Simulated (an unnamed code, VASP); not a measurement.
## Two plane-wave programs on TaNb2N3

```
Ta Nb N
1.0
     5.14784    0.00000    0.00000
    -2.57392    4.45816    0.00000
     0.00000    0.00000    3.22910
Ta Nb N
1 2 3
Direct
  0.00000 0.00000 0.00000
  0.33333 0.66667 0.00000
  0.66667 0.33333 0.00000
  0.50000 0.00000 0.50000
  0.50000 0.50000 0.50000
  0.00000 0.50000 0.50000
```

Alike in both runs: task relaxation of cell and atoms; functional PBE; k mesh 6 × 6 × 6; occupations gaussian, width 0.1 eV; no spin polarisation.

|  | VASP | unnamed code |
| --- | --- | --- |
| version | VASP 6.6.1 | unnamed code |
| potentials or method | VASP PAW PBE potentials, release 64 (Ta_pv, Nb_sv, N) | scalar-relativistic, plane waves, PAW |
| plane-wave cutoff (eV) | 600 | 420 |
| valence electrons in the cell | 52 | 54 |

```csv
,VASP,unnamed code,unnamed code less VASP
"gap on the k mesh at the Fermi level, each at its own relaxed structure (eV)",none,none,-
relaxed volume (Å³/atom),12.20,12.23,+0.026
relaxed length of the cell vector where the two differ most in proportion (Å),5.438,5.442,+0.0043
```

A gap of «none» marks a metal or a gap that the smearing closes. VASP's potentials hold 52 valence electrons a cell and the unnamed code's 54, so a difference there can come from the potentials and not from the codes.

Spin-orbit coupling is off throughout.

How long it took:

|  | VASP | unnamed code |
| --- | --- | --- |
| wall time | not given | 85 s |
| run on | 1 core | 1 thread |
| processor | virtual AMD Turin | AMD EPYC (Zen 3) |
| launch command | `mpirun -np 1 vasp_std > vasp.out` | `dft run input.yaml --threads 1 --pin off --max-ram 2560MiB --backend cpu --events-out ev --progress --plain --runs-dir out` |

Each time is that of a single run on a shared host, so it is rough. The unnamed code's time covers its whole relaxation, of 9 steps. The unnamed code was a development build.
